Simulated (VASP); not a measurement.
# NaCl (Fm-3m) in VASP: further runs

The runs below take NaCl through relaxation of cell and atoms, with PBEsol.

All numbers are computed with VASP 6.6.1; they aren't measurements. Logs are shortened: lines on timing, memory, paths and dates and some standing lists are left out, and cuts for length are marked.

## (1) The cell of the first run

It takes space group Fm-3m (No. 225, cubic). Conventional cell: a = 4.861 Å, b = 4.861 Å, c = 4.861 Å, α = 90.00°, β = 90.00°, γ = 90.00°. Na (site symmetry m-3m) has 6 Cl at 2.43 Å within 3.2 Å. Within 3.2 Å of Cl (site symmetry m-3m) lie 6 Na at 2.43 Å.

## (2) Relaxation of cell and atoms, PBEsol, target pressure 18 GPa, at which the enthalpy is minimised

INCAR reads:

```
  PREC = Accurate
  ENCUT = 500
  EDIFF = 1E-7
  ISMEAR = 0
  SIGMA = 0.02
  LREAL = F
  LASPH = T
  NELM = 120
  ALGO = Normal
  ISIF = 3
  LWAVE = F
  LCHARG = F
  GGA = PS
  IBRION = 2
  NSW = 70
  EDIFFG = -0.004
  PSTRESS = 180.0
  GGA_COMPAT = F
  NELMIN = 4
```

KPOINTS reads:

```
Automatic mesh
0
Gamma
  12 12 12
```

POSCAR reads:

```
NaCl
1.0
    0.0000000000      2.4306692509      2.4306692509
    2.4306692509      0.0000000000      2.4306692509
    2.4306692509      2.4306692509      0.0000000000
Na Cl
1 1
Direct
    0.0000000000      0.0000000000      0.0000000000
    0.5000000000      0.5000000000      0.5000000000
```

Potentials or basis: VASP PAW PBE potentials, release 64 (Na_pv, Cl).

Launch:

```
$ cat potpaw_PBE.64/Na_pv/POTCAR potpaw_PBE.64/Cl/POTCAR > POTCAR
$ mpirun -np 1 vasp_std > vasp.out
```

OUTCAR:

```text
PREC = Accurate
   ENCUT = 500
   EDIFF = 1E-7
   ISMEAR = 0
   LREAL = F
   LASPH = T
   NELM = 120
   ISIF = 3
   GGA = PS
   IBRION = 2
   NSW = 70
   EDIFFG = -0.004
   PSTRESS = 180.0
   NELMIN = 4

 ion  position               nearest neighbor table
   1  0.000  0.000  0.000-   2 2.43   2 2.43   2 2.43   2 2.43   2 2.43   2 2.43
   2  0.500  0.500  0.500-   1 2.43   1 2.43   1 2.43   1 2.43   1 2.43   1 2.43

  LATTYP: Found a face centered cubic cell.
 ALAT       =     4.8613385018

  Lattice vectors:

 A1 = (   0.0000000000,   2.4306692509,   2.4306692509)
 A2 = (   2.4306692509,   0.0000000000,   2.4306692509)
 A3 = (   2.4306692509,   2.4306692509,   0.0000000000)

Analysis of symmetry for initial positions (statically):
=====================================================================
 Subroutine PRICEL returns:
 Original cell was already a primitive cell.

 Routine SETGRP: Setting up the symmetry group for a
 face centered cubic supercell.

 Subroutine GETGRP returns: Found 48 space group operations
 (whereof 48 operations were pure point group operations)
 out of a pool of 48 trial point group operations.

The static configuration has the point symmetry O_h .

Analysis of symmetry for dynamics (positions and initial velocities):
=====================================================================
 Subroutine PRICEL returns:
 Original cell was already a primitive cell.

 Routine SETGRP: Setting up the symmetry group for a
 face centered cubic supercell.

 Subroutine GETGRP returns: Found 48 space group operations
 (whereof 48 operations were pure point group operations)
 out of a pool of 48 trial point group operations.

The dynamic configuration has the point symmetry O_h .

 Subroutine INISYM returns: Found 48 space group operations
 (whereof 48 operations are pure point group operations),
 and found     1 'primitive' translations

----------------------------------------------------------------------------------------

                                     Primitive cell

  volume of cell :      28.7215

  direct lattice vectors                    reciprocal lattice vectors
     0.000000000  2.430669251  2.430669251    -0.205704663  0.205704663  0.205704663
     2.430669251  0.000000000  2.430669251     0.205704663 -0.205704663  0.205704663
     2.430669251  2.430669251  0.000000000     0.205704663  0.205704663 -0.205704663

  length of vectors
     3.437485420  3.437485420  3.437485420     0.356290928  0.356290928  0.356290928

  position of ions in fractional coordinates (direct lattice)
     0.000000000  0.000000000  0.000000000
     0.500000000  0.500000000  0.500000000

  ion indices of the primitive-cell ions
   primitive index   ion index
                 1           1
                 2           2

----------------------------------------------------------------------------------------

 KPOINTS: Automatic mesh

Automatic generation of k-mesh.
 Grid dimensions read from file:
 generate k-points for:   12   12   12

 Generating k-lattice:

  Cartesian coordinates                     Fractional coordinates (reciprocal lattice)
    -0.017142055  0.017142055  0.017142055     0.083333333  0.000000000  0.000000000
     0.017142055 -0.017142055  0.017142055     0.000000000  0.083333333  0.000000000
     0.017142055  0.017142055 -0.017142055     0.000000000  0.000000000  0.083333333

  Length of vectors
     0.029690911  0.029690911  0.029690911

  Shift w.r.t. Gamma in fractional coordinates (k-lattice)
     0.000000000  0.000000000  0.000000000

 Subroutine IBZKPT returns following result:
 ===========================================

 Found     72 irreducible k-points:

 Following reciprocal coordinates:
            Coordinates               Weight
  0.000000  0.000000  0.000000      1.000000
  0.083333  0.000000  0.000000      8.000000
  0.166667  0.000000  0.000000      8.000000
  0.250000  0.000000  0.000000      8.000000
  0.333333  0.000000  0.000000      8.000000
  0.416667  0.000000  0.000000      8.000000
[... 16 lines left out ...]
  0.500000  0.166667  0.000000     24.000000
 -0.416667  0.166667  0.000000     24.000000
 [... further k-points ...]
   k-points           NKPTS =     72   k-points in BZ     NKDIM =     72   number of bands    NBANDS=     11
   number of dos      NEDOS =    301   number of ions     NIONS =      2
   total plane-waves  NPLWV =  21952
   dimension x,y,z NGX =    28 NGY =   28 NGZ =   28
   dimension x,y,z NGXF=    56 NGYF=   56 NGZF=   56
   ions per type =               1   1
   NGX,Y,Z   is equivalent  to a cutoff of  13.54, 13.54, 13.54 a.u.
   NGXF,Y,Z  is equivalent  to a cutoff of  27.08, 27.08, 27.08 a.u.
 SYSTEM =  unknown system
   PREC   = accura    normal or accurate (medium, high low for compatibility)
   ISTART =      0    job   : 0-new  1-cont  2-samecut
   ICHARG =      2    charge: 1-file 2-atom 10-const
   ISPIN  =      1    spin polarized calculation?
   LNONCOLLINEAR =      F non collinear calculations
   LSORBIT =      F    spin-orbit coupling
   LASPH  =      T    aspherical Exc in radial PAW
   ENCUT  =  500.0 eV  36.75 Ry    6.06 a.u.   6.27  6.27  6.27*2*pi/ulx,y,z
   NELM   =    120;   NELMIN=  4; NELMDL= -5     # of ELM steps
   EDIFF  = 0.1E-06   stopping-criterion for ELM
   LREAL  =      F    real-space projection
   EDIFFG = -.4E-02   stopping-criterion for IOM
   NSW    =     70    number of steps for IOM
   IBRION =      2    ionic relax: 0-MD 1-quasi-New 2-CG
   NFREE  =      1    steps in history (QN), initial steepest desc. (CG)
   ISIF   =      3    stress and relaxation
   ISYM   =      2    0-nonsym 1-usesym 2-fastsym
   POTIM  = 0.5000    time-step for ionic-motion
   TEBEG  =    0.0;   TEEND  =   0.0 temperature during run
   PSTRESS=  180.0 pullay stress
   NELECT =      14.0000    total number of electrons
   NUPDOWN=      -1.0000    fix difference up-down
   EMIN   =  10.00;   EMAX   =-10.00  energy-range for DOS
   EFERMI =   0.00;   METHOD = LEGACY
   ISMEAR =     0;   SIGMA  =   0.02  broadening in eV -4-tet -1-fermi 0-gaus
   EFERMI_NEDOS =   21; number of points for ismear=-14 and -15
   IALGO  =     38    algorithm
   IMIX   =      4    mixing-type and parameters
     AMIX     =   0.40;   BMIX     =  1.00
     AMIX_MAG =   1.60;   BMIX_MAG =  1.00
  volume/ion in A,a.u.               =      14.36        96.91
  Fermi-wavevector in a.u.,A,eV,Ry     =   1.288393  2.434709 22.585075  1.659956
  Thomas-Fermi vector in A             =   2.420349
   LORBIT       =      0    0 simple, 1 ext, 2 COOP (PROOUT), +10 PAW based schemes
   GGA     = PS    functional components
   LHFCALC =     F    Hartree Fock is set to
   AEXX    =    0.0000 exact exchange contribution
   IVDW    =     0    specifies the selected vdW correction
   LEPSILON=     F    determine dielectric tensor
   LRPA    =     F    only Hartree local field effects (RPA)
 conjugate gradient relaxation of ions
 non-spin polarized calculation
 Gauss-broadening in eV      SIGMA  =   0.02
  energy-cutoff  :      500.00
  volume of cell :       28.72
 maximum number of plane-waves:       745
 NGX is ok and might be reduce to    28

--------------------------------------- Ionic step        1  -------------------------------------------

 number of electron      14.0000007 magnetization

 Free energy of the ion-electron system (eV)
  ---------------------------------------------------
  ext. energy  EPLUGINS =         0.00000000
  ---------------------------------------------------
  free energy    TOTEN  =        -6.02720016 eV

  energy without entropy =       -6.02720016  energy(sigma->0) =       -6.02720016

 E-fermi :   2.9091     XC(G=0): -10.4512

 val. band max:        2.7583114558   @ k =   0.0000   0.0000   0.0000
 cond. band min:       9.6762227425   @ k =   0.5000   0.5000   0.0000
 fundamental gap:      6.9179112868
 Fermi energy:         2.9091220251

 k-point     1 :       0.0000    0.0000    0.0000
  band No.  band energies     occupation
      1     -17.5890      2.00000
      2     -17.5890      2.00000
      3     -17.5890      2.00000
      4     -11.4780      2.00000
      5       2.7583      2.00000
      6       2.7583      2.00000
      7       2.7583      2.00000
      8      10.0238      0.00000
      9      13.7885      0.00000
     10      13.7885      0.00000
     11      13.7885      0.00000

 k-point     2 :       0.0833    0.0000    0.0000
  band No.  band energies     occupation
      1     -17.6059      2.00000
      2     -17.5897      2.00000
      3     -17.5897      2.00000
      4     -11.4048      2.00000
      5       2.4164      2.00000
      6       2.7075      2.00000
      7       2.7075      2.00000
      8      10.3507      0.00000
      9      13.5158      0.00000
     10      13.9461      0.00000
     11      13.9461      0.00000

 k-point     3 :       0.1667    0.0000    0.0000
  band No.  band energies     occupation
      1     -17.6508      2.00000
      2     -17.5916      2.00000
      3     -17.5916      2.00000
      4     -11.1999      2.00000
      5       1.5927      2.00000
      6       2.5732      2.00000
      7       2.5732      2.00000
      8      10.9262      0.00000
      9      13.3062      0.00000
     10      14.3168      0.00000
     11      14.3168      0.00000
[... 345 lines left out ...]
 VOLUME and BASIS-vectors are now :
 -----------------------------------------------------------------------------
  energy-cutoff  :      500.00
  volume of cell :       33.59
      direct lattice vectors                 reciprocal lattice vectors
    -0.000000000  2.560940260  2.560940260    -0.195240790  0.195240790  0.195240790
     2.560940260 -0.000000000  2.560940260     0.195240790 -0.195240790  0.195240790
     2.560940260  2.560940260 -0.000000000     0.195240790  0.195240790 -0.195240790

 POSITION                                       TOTAL-FORCE (eV/Angst)
 -----------------------------------------------------------------------------------
      5.12188      5.12188      5.12188        -0.000000      0.000000      0.000000
      2.56094      2.56094      2.56094         0.000000     -0.000000     -0.000000
 -----------------------------------------------------------------------------------
    total drift:                                0.000000      0.000000      0.000000

  FREE ENERGIE OF THE ION-ELECTRON SYSTEM (eV)
  ---------------------------------------------------
  free  energy   TOTEN  =        -6.6570439501 eV

  energy  without entropy=       -6.6570439501  energy(sigma->0) =       -6.65704395

  enthalpy is  TOTEN    =        -2.8831450536 eV   P V=        3.7738988964

--------------------------------------- Ionic step        3  -------------------------------------------

 number of electron      13.9999993 magnetization

 Free energy of the ion-electron system (eV)
  ---------------------------------------------------
  ext. energy  EPLUGINS =         0.00000000
  ---------------------------------------------------
  free energy    TOTEN  =        -6.48642944 eV

  energy without entropy =       -6.48642944  energy(sigma->0) =       -6.48642944

 E-fermi :   1.9137     XC(G=0):  -9.9372

 val. band max:        1.7483313743   @ k =   0.0000   0.0000   0.0000
 cond. band min:       8.3287283449   @ k =   0.0000   0.0000   0.0000
 fundamental gap:      6.5803969706
 Fermi energy:         1.9136917282

 k-point     1 :       0.0000    0.0000    0.0000
  band No.  band energies     occupation
      1     -18.5585      2.00000
      2     -18.5585      2.00000
      3     -18.5585      2.00000
      4     -12.0042      2.00000
      5       1.7483      2.00000
      6       1.7483      2.00000
      7       1.7483      2.00000
      8       8.3287      0.00000
      9      12.8541      0.00000
     10      12.8541      0.00000
     11      12.8541      0.00000

 k-point     2 :       0.0833    0.0000    0.0000
  band No.  band energies     occupation
      1     -18.5691      2.00000
      2     -18.5590      2.00000
      3     -18.5590      2.00000
      4     -11.9480      2.00000
      5       1.4490      2.00000
      6       1.7078      2.00000
      7       1.7078      2.00000
      8       8.6395      0.00000
      9      12.5712      0.00000
     10      12.9954      0.00000
     11      12.9954      0.00000

 k-point     3 :       0.1667    0.0000    0.0000
  band No.  band energies     occupation
      1     -18.5974      2.00000
      2     -18.5603      2.00000
      3     -18.5603      2.00000
      4     -11.7907      2.00000
      5       0.7296      2.00000
      6       1.6002      2.00000
      7       1.6002      2.00000
      8       9.2821      0.00000
      9      12.2241      0.00000
     10      13.3197      0.00000
     11      13.3197      0.00000
[... 307 lines left out ...]
 VOLUME and BASIS-vectors are now :
 -----------------------------------------------------------------------------
  energy-cutoff  :      500.00
  volume of cell :       31.82
      direct lattice vectors                 reciprocal lattice vectors
    -0.000000000  2.515213182  2.515213182    -0.198790307  0.198790307  0.198790307
     2.515213182 -0.000000000  2.515213182     0.198790307 -0.198790307  0.198790307
     2.515213182  2.515213182 -0.000000000     0.198790307  0.198790307 -0.198790307

 POSITION                                       TOTAL-FORCE (eV/Angst)
 -----------------------------------------------------------------------------------
      0.00000      0.00000      0.00000         0.000000     -0.000000     -0.000000
      2.51521      2.51521      2.51521        -0.000000      0.000000      0.000000
 -----------------------------------------------------------------------------------
    total drift:                                0.000000      0.000000      0.000000

  FREE ENERGIE OF THE ION-ELECTRON SYSTEM (eV)
  ---------------------------------------------------
  free  energy   TOTEN  =        -6.4864294409 eV

  energy  without entropy=       -6.4864294409  energy(sigma->0) =       -6.48642944

  enthalpy is  TOTEN    =        -2.9110979046 eV   P V=        3.5753315363

 reached required accuracy - stopping structural energy minimisation
```

Wall time 60 s (1 thread of Intel Xeon (Emerald Rapids), shared host); peak memory 0.16 GiB.

What came out:

```yaml
Free_energy: -6.4864 eV
Relaxed_volume: 15.91 Å³/atom
Relaxed_cell: a = 3.557 Å, b = 3.557 Å, c = 3.557 Å, α = 60.00°, β = 60.00°, γ = 60.00°
Space_group_after_relaxing_to_0.1_Å: Fm-3m (No. 225)
Energy_change_on_relaxing_the_run_minimises_the_enthalpy: -229.6 meV/atom
Ionic_steps: 3
Pressure_after_relaxing: 18.0 GPa
Band_gap_on_the_k_mesh: 6.58 eV
```

The path:
| step | energy change (eV) | largest force (eV/Å) | pressure (GPa) | volume (Å³) |
| --- | --- | --- | --- | --- |
| 1 | 0.0000 | 0.0000 | 30.39 | 28.72 |
| 2 | -0.6298 | 0.0000 | 13.11 | 33.59 |
| 3 | -0.4592 | 0.0000 | 18.01 | 31.82 |

Final structure:
```cif
data_structure
_symmetry_space_group_name_H-M 'P 1'
_symmetry_Int_Tables_number 1
_cell_length_a 3.5570
_cell_length_b 3.5570
_cell_length_c 3.5570
_cell_angle_alpha 60.000
_cell_angle_beta 60.000
_cell_angle_gamma 60.000
_cell_volume 31.82
loop_
_atom_site_label
_atom_site_type_symbol
_atom_site_fract_x
_atom_site_fract_y
_atom_site_fract_z
_atom_site_occupancy
Na1 Na 0.00000 0.00000 0.00000 1
Cl1 Cl 0.50000 0.50000 0.50000 1
```

Caveat: the cell is relaxed towards a set pressure, so the run minimises the enthalpy, not the energy; the PAW data sets were made with another functional, which shifts forces and pressure a little. Zero-point motion and thermal expansion aren't in these numbers.

(Continued in part 2 of 2.)
